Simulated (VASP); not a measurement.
# BeTe (F-43m) in VASP: G0W0 quasiparticle levels with PBE

Aim: the G0W0 quasiparticle levels of BeTe with PBE.

Everything below comes from runs of VASP 6.6.1. Logs are shortened: lines on timing, memory, paths and dates and some standing lists are left out, and cuts for length are marked.

### Step 1. The cell of the first run

Symmetry: F-43m, No. 216, cubic system. Conventional cell: a = 5.657 Å, b = 5.657 Å, c = 5.657 Å, α = 90.00°, β = 90.00°, γ = 90.00°. Be (site symmetry -43m) has 4 Te at 2.45 Å within 3.2 Å. Te (site symmetry -43m) has 4 Be at 2.45 Å within 3.2 Å.

### Step 2. G0W0 quasiparticle levels, PBE

Input file POSCAR:

```
BeTe
1.0
    0.0000000000      2.8286236222      2.8286236222
    2.8286236222      0.0000000000      2.8286236222
    2.8286236222      2.8286236222      0.0000000000
Be Te
1 1
Direct
    0.0000000000      0.0000000000      0.0000000000
    0.2500000000      0.2500000000      0.2500000000
```

Input file INCAR.step1:

```
SYSTEM = BeTe
  PREC = Accurate
  ENCUT = 500
  EDIFF = 1E-8
  ISMEAR = 0
  SIGMA = 0.01
  LREAL = .False.
  LASPH = .True.
  NELM = 60
  ALGO = Normal
  LWAVE = .True.
  LCHARG = .False.
  GGA = PE
```

Input file INCAR.step2:

```
SYSTEM = BeTe
  PREC = Accurate
  ENCUT = 500
  EDIFF = 1E-8
  ISMEAR = 0
  SIGMA = 0.01
  LREAL = .False.
  LASPH = .True.
  NELM = 1
  ALGO = Exact
  LWAVE = .True.
  LCHARG = .False.
  GGA = PE
  NBANDS = 64
  LOPTICS = .True.
  ISTART = 1
```

Input file INCAR.step3:

```
SYSTEM = BeTe
  PREC = Accurate
  ENCUT = 500
  EDIFF = 1E-8
  ISMEAR = 0
  SIGMA = 0.01
  LREAL = .False.
  LASPH = .True.
  ALGO = EVGW0
  LWAVE = .False.
  LCHARG = .False.
  GGA = PE
  NELMGW = 1
  NBANDS = 64
  ENCUTGW = 150.0
  NOMEGA = 48
  PRECFOCK = Fast
  ISTART = 1
  NBANDSGW = 12
```

Input file KPOINTS:

```
Automatic mesh
0
Gamma
  8 8 8
  0 0 0
```

Potentials or basis: VASP PAW PBE potentials, release 64 (Be_GW, Te_GW).

Started as:

```console
> cat potpaw_PBE.64/Be_GW/POTCAR potpaw_PBE.64/Te_GW/POTCAR > POTCAR
> cp INCAR.step1 INCAR
> mpirun -np 1 vasp_std > vasp.out
> cp INCAR.step2 INCAR
> mpirun -np 1 vasp_std > vasp.out
> cp INCAR.step3 INCAR
> mpirun -np 1 vasp_std > vasp.out
```

OUTCAR:

```text
SYSTEM = BeTe
   PREC = Accurate
   ENCUT = 500
   EDIFF = 1E-8
   ISMEAR = 0
   LREAL = .False.
   LASPH = .True.
   GGA = PE
   NELMGW = 1
   ENCUTGW = 150.0
   PRECFOCK = Fast
   ISTART = 1

 ion  position               nearest neighbor table
   1  0.000  0.000  0.000-   2 2.45   2 2.45   2 2.45   2 2.45
   2  0.250  0.250  0.250-   1 2.45   1 2.45   1 2.45   1 2.45

  LATTYP: Found a face centered cubic cell.
 ALAT       =     5.6572472444

  Lattice vectors:

 A1 = (   0.0000000000,   2.8286236222,   2.8286236222)
 A2 = (   2.8286236222,   0.0000000000,   2.8286236222)
 A3 = (   2.8286236222,   2.8286236222,   0.0000000000)

Analysis of symmetry for initial positions (statically):
=====================================================================
 Subroutine PRICEL returns:
 Original cell was already a primitive cell.

 Routine SETGRP: Setting up the symmetry group for a
 face centered cubic supercell.

 Subroutine GETGRP returns: Found 24 space group operations
 (whereof 24 operations were pure point group operations)
 out of a pool of 48 trial point group operations.

The static configuration has the point symmetry T_d .

Analysis of symmetry for dynamics (positions and initial velocities):
=====================================================================
 Subroutine PRICEL returns:
 Original cell was already a primitive cell.

 Routine SETGRP: Setting up the symmetry group for a
 face centered cubic supercell.

 Subroutine GETGRP returns: Found 24 space group operations
 (whereof 24 operations were pure point group operations)
 out of a pool of 48 trial point group operations.

The dynamic configuration has the point symmetry T_d .

 Subroutine INISYM returns: Found 24 space group operations
 (whereof 24 operations are pure point group operations),
 and found     1 'primitive' translations

----------------------------------------------------------------------------------------

                                     Primitive cell

  volume of cell :      45.2643

  direct lattice vectors                    reciprocal lattice vectors
     0.000000000  2.828623622  2.828623622    -0.176764415  0.176764415  0.176764415
     2.828623622  0.000000000  2.828623622     0.176764415 -0.176764415  0.176764415
     2.828623622  2.828623622  0.000000000     0.176764415  0.176764415 -0.176764415

  length of vectors
     4.000277889  4.000277889  4.000277889     0.306164948  0.306164948  0.306164948

  position of ions in fractional coordinates (direct lattice)
     0.000000000  0.000000000  0.000000000
     0.250000000  0.250000000  0.250000000

  ion indices of the primitive-cell ions
   primitive index   ion index
                 1           1
                 2           2

----------------------------------------------------------------------------------------

 KPOINTS: Automatic mesh

Automatic generation of k-mesh.
 Grid dimensions read from file:
 generate k-points for:    8    8    8

 Generating k-lattice:

  Cartesian coordinates                     Fractional coordinates (reciprocal lattice)
    -0.022095552  0.022095552  0.022095552     0.125000000  0.000000000  0.000000000
     0.022095552 -0.022095552  0.022095552     0.000000000  0.125000000  0.000000000
     0.022095552  0.022095552 -0.022095552     0.000000000  0.000000000  0.125000000

  Length of vectors
     0.038270618  0.038270618  0.038270618

  Shift w.r.t. Gamma in fractional coordinates (k-lattice)
     0.000000000  0.000000000  0.000000000

 Subroutine IBZKPT returns following result:
 ===========================================

 Found     29 irreducible k-points:

 Following reciprocal coordinates:
            Coordinates               Weight
  0.000000  0.000000  0.000000      1.000000
  0.125000  0.000000  0.000000      8.000000
  0.250000  0.000000  0.000000      8.000000
  0.375000  0.000000  0.000000      8.000000
  0.500000  0.000000  0.000000      4.000000
  0.125000  0.125000  0.000000      6.000000
[... 16 lines left out ...]
  0.500000  0.250000  0.125000     48.000000
 -0.375000  0.250000  0.125000     24.000000
 [... further k-points ...]
   k-points           NKPTS =     29   k-points in BZ     NKDIM =    512   number of bands    NBANDS=     64
   number of dos      NEDOS =    301   number of ions     NIONS =      2
   total plane-waves  NPLWV =  27000
   dimension x,y,z NGX =    30 NGY =   30 NGZ =   30
   dimension x,y,z NGXF=    60 NGYF=   60 NGZF=   60
   ions per type =               1   1
   NGX,Y,Z   is equivalent  to a cutoff of  12.47, 12.47, 12.47 a.u.
   NGXF,Y,Z  is equivalent  to a cutoff of  24.94, 24.94, 24.94 a.u.
 SYSTEM =  BeTe
   PREC   = accura    normal or accurate (medium, high low for compatibility)
   ISTART =      1    job   : 0-new  1-cont  2-samecut
   ICHARG =      0    charge: 1-file 2-atom 10-const
   ISPIN  =      1    spin polarized calculation?
   LNONCOLLINEAR =      F non collinear calculations
   LSORBIT =      F    spin-orbit coupling
   LASPH  =      T    aspherical Exc in radial PAW
   ENCUT  =  500.0 eV  36.75 Ry    6.06 a.u.   7.29  7.29  7.29*2*pi/ulx,y,z
   NELM   =     60;   NELMIN=  2; NELMDL=  0     # of ELM steps
   EDIFF  = 0.1E-07   stopping-criterion for ELM
   LREAL  =      F    real-space projection
   EDIFFG = 0.1E-06   stopping-criterion for IOM
   NSW    =      0    number of steps for IOM
   IBRION =     -1    ionic relax: 0-MD 1-quasi-New 2-CG
   NFREE  =      0    steps in history (QN), initial steepest desc. (CG)
   ISIF   =      0    stress and relaxation
   ISYM   =      3    0-nonsym 1-usesym 2-fastsym
   POTIM  = 0.5000    time-step for ionic-motion
   TEBEG  =    0.0;   TEEND  =   0.0 temperature during run
   PSTRESS=    0.0 pullay stress
   NELECT =       8.0000    total number of electrons
   NUPDOWN=      -1.0000    fix difference up-down
   EMIN   =  10.00;   EMAX   =-10.00  energy-range for DOS
   EFERMI =   0.00;   METHOD = LEGACY
   ISMEAR =     0;   SIGMA  =   0.01  broadening in eV -4-tet -1-fermi 0-gaus
   EFERMI_NEDOS =   21; number of points for ismear=-14 and -15
   IALGO  =     38    algorithm
   IMIX   =      4    mixing-type and parameters
     AMIX     =   0.40;   BMIX     =  1.00
     AMIX_MAG =   1.60;   BMIX_MAG =  1.00
  volume/ion in A,a.u.               =      22.63       152.73
  Fermi-wavevector in a.u.,A,eV,Ry     =   0.918727  1.736142 11.484116  0.844059
  Thomas-Fermi vector in A             =   2.043841
   LORBIT       =      0    0 simple, 1 ext, 2 COOP (PROOUT), +10 PAW based schemes
   GGA     = PE    functional components
   LHFCALC =     T    Hartree Fock is set to
   PRECFOCK=fast      Normal, Fast or Accurate (Low or Medium for compatibility)
   ENCUT4O =  -1.0   cutoff for four orbital integrals eV
   NKREDX  =     1    reduce k-point grid by
   NKREDY  =     1    reduce k-point grid by
   NKREDZ  =     1    reduce k-point grid by
   AEXX    =    1.0000 exact exchange contribution
   HFSCREEN=    0.0000 screening length (either q_TF or 0.3 A-1)
   HFSCREENC=   0.0000 screening length for correlation (either q_TF or 0.3 A-1)
   ENCUTFOCK=  -1.0 apply spherical cutoff to Coloumb kernel
   IVDW    =     0    specifies the selected vdW correction
   LEPSILON=     F    determine dielectric tensor
   LRPA    =     F    only Hartree local field effects (RPA)
   LRPAFORCE           =     F    calculate RPA forces
   ENCUTGW             = 150.0    cutoff for response function in eV
   ENCUTGWSOFT         = 120.0    soft cutoff for Coulomb kernel in GW response function in eV
   ENCUTLF             =  -1.0    cutoff for local field effects
   NELMGW              =     1    number of iterations in solving QP/BSE equation
   NELMHF              =     1    number of iterations in the inner HF iteration
   NKREDLFX            =     1    NKREDLFY  =   1   NKREDLFZ  =   1
 non-spin polarized calculation
 Gauss-broadening in eV      SIGMA  =   0.01
  energy-cutoff  :      500.00
  volume of cell :       45.26
 maximum number of plane-waves:      1174
 NGX is ok and might be reduce to    30
  NGX = 18; NGY = 18; NGZ = 18
   NGX = 15   NGY = 15   NGZ = 15
 maximum number of plane-waves:       200
 NGX is ok and might be reduce to    18

 QP shifts <psi_nk| G(iteration)W_0 |psi_nk>: iteration 1
 for sc-GW calculations column KS-energies equals QP-energies in previous step
 and V_xc(KS)=  KS-energies - (<T + V_ion + V_H > + <T+V_H+V_ion>^1  + <V_x>^1)

 k-point   1 :       0.0000    0.0000    0.0000
  band No.  KS-energies  QP-energies   sigma(KS)   V_xc(KS)     V^pw_x(r,r')   Z            occupation Imag(sigma)

      1      -7.5205      -8.1648     -11.6842     -10.7697     -17.5983       0.7045       2.0000       1.1678
      2       4.6907       4.1577     -11.7369     -11.0583     -12.7114       0.7855       2.0000       0.0426
      3       4.6907       4.1577     -11.7369     -11.0583     -12.7114       0.7855       2.0000       0.0426
      4       4.6907       4.1577     -11.7369     -11.0583     -12.7114       0.7855       2.0000       0.0426
      5       8.3189       8.7842      -8.7064      -9.3090      -4.8677       0.7720       0.0000      -0.0772
      6       8.3189       8.7842      -8.7064      -9.3090      -4.8677       0.7720       0.0000      -0.0772
      7       8.3189       8.7842      -8.7064      -9.3090      -4.8677       0.7720       0.0000      -0.0772
      8       8.4113       9.0633      -8.7818      -9.6208      -4.8901       0.7772       0.0000      -0.0790
      9      12.9865      13.1519      -7.6219      -7.8435      -2.4593       0.7465       0.0000      -0.2034
     10      15.0952      15.4917      -8.6651      -9.1843      -3.7660       0.7637       0.0000      -0.2749
     11      15.0952      15.4917      -8.6651      -9.1843      -3.7660       0.7637       0.0000      -0.2749
     12      15.9876      16.2286      -7.4667      -7.7837      -2.1167       0.7602       0.0000      -0.3334

 k-point   2 :       0.1250    0.0000    0.0000
  band No.  KS-energies  QP-energies   sigma(KS)   V_xc(KS)     V^pw_x(r,r')   Z            occupation Imag(sigma)

      1      -7.3758      -8.0054     -11.6996     -10.8083     -17.5646       0.7064       2.0000       1.1461
      2       3.3929       2.8158     -11.2964     -10.5496     -12.5974       0.7728       2.0000       0.0540
      3       4.4611       3.9215     -11.6345     -10.9452     -12.6543       0.7828       2.0000       0.0436
      4       4.4611       3.9215     -11.6345     -10.9452     -12.6543       0.7828       2.0000       0.0436
      5       8.2093       8.7118      -8.6836      -9.3314      -4.8675       0.7759       0.0000      -0.0759
      6       8.6572       9.1321      -8.7982      -9.4152      -4.8660       0.7697       0.0000      -0.0814
      7       8.6572       9.1321      -8.7982      -9.4152      -4.8660       0.7697       0.0000      -0.0814
      8       9.7235      10.3039      -9.1736      -9.9330      -5.0174       0.7643       0.0000      -0.0966
      9      13.4127      13.6154      -7.6200      -7.8914      -2.4037       0.7466       0.0000      -0.2266
     10      14.1076      14.4092      -8.1464      -8.5405      -3.3335       0.7652       0.0000      -0.2343
     11      14.1076      14.4092      -8.1464      -8.5405      -3.3335       0.7652       0.0000      -0.2343
     12      15.6486      15.8092      -7.4370      -7.6480      -2.1202       0.7611       0.0000      -0.3731
[... 324 lines left out ...]
      1      -6.2006      -6.7025     -11.9449     -11.2443     -17.3642       0.7163       2.0000       0.9470
      2       0.1303      -0.6162     -10.8944      -9.8613     -13.6362       0.7226       2.0000       0.1429
      3       1.9521       1.2644     -11.0247     -10.1137     -12.9078       0.7548       2.0000       0.0780
      4       3.0418       2.4168     -11.2430     -10.4300     -12.7082       0.7688       2.0000       0.0578
      5       8.7318       9.1352      -8.4668      -8.9872      -4.4774       0.7752       0.0000      -0.0845
      6       9.3748       9.7896      -8.6573      -9.1957      -4.5585       0.7706       0.0000      -0.0920
      7      10.6015      11.0390      -8.5314      -9.1104      -3.9726       0.7555       0.0000      -0.1217
      8      11.6036      12.0673      -8.9337      -9.5542      -4.2193       0.7474       0.0000      -0.1484
      9      14.5621      14.9382      -8.4188      -8.9258      -2.9889       0.7419       0.0000      -0.3223
     10      15.0332      15.3792      -8.5321      -8.9918      -3.2920       0.7525       0.0000      -0.3386
     11      16.9337      17.3057      -8.1162      -8.6109      -2.4937       0.7520       0.0000      -0.4811
     12      17.7788      18.2099      -8.6690      -9.2441      -2.7648       0.7495       0.0000      -0.6118

 k-point  24 :      -0.3750    0.2500    0.1250
  band No.  KS-energies  QP-energies   sigma(KS)   V_xc(KS)     V^pw_x(r,r')   Z            occupation Imag(sigma)

      1      -5.9760      -6.4499     -12.0318     -11.3713     -17.3532       0.7176       2.0000       0.9047
      2      -0.3523      -1.1223     -10.7551      -9.6761     -13.7323       0.7137       2.0000       0.1700
      3       1.8421       1.1498     -11.0452     -10.1259     -12.9831       0.7531       2.0000       0.0808
      4       2.8239       2.1859     -11.1876     -10.3541     -12.7292       0.7655       2.0000       0.0608
      5       8.8850       9.3311      -8.4692      -9.0462      -4.4150       0.7730       0.0000      -0.0863
      6       9.0918       9.4173      -8.5029      -8.9226      -4.5274       0.7757       0.0000      -0.0874
      7      11.3355      11.8844      -8.9880      -9.7292      -4.1398       0.7406       0.0000      -0.1491
      8      12.4211      12.8899      -8.7548      -9.3932      -3.5922       0.7343       0.0000      -0.1982
      9      13.2349      13.4963      -8.3009      -8.6455      -3.5501       0.7587       0.0000      -0.1988
     10      16.3488      16.7046      -8.2942      -8.7678      -2.7649       0.7514       0.0000      -0.4291
     11      16.6039      16.9209      -7.9299      -8.3469      -2.4922       0.7603       0.0000      -0.4387
     12      17.2760      17.7367      -9.1525      -9.7750      -3.1263       0.7402       0.0000      -0.6276

 [... further k-points ...]
```

It took 17 min on 1 thread of AMD EPYC 9R45 (Zen 5), shared host; peak memory 1.1 GiB.

Results:

- Quasiparticle gap: 2.76 eV
- Least direct quasiparticle gap: 4.63 eV
- Band gap of the starting levels on the mesh: 2.01 eV
- Least direct gap of the starting levels on the mesh: 3.63 eV

Caveat: bands, screening cutoff and mesh are small and nothing is extrapolated, so the quasiparticle values aren't converged; spin-orbit coupling is left out, which moves the levels of the heavy elements.
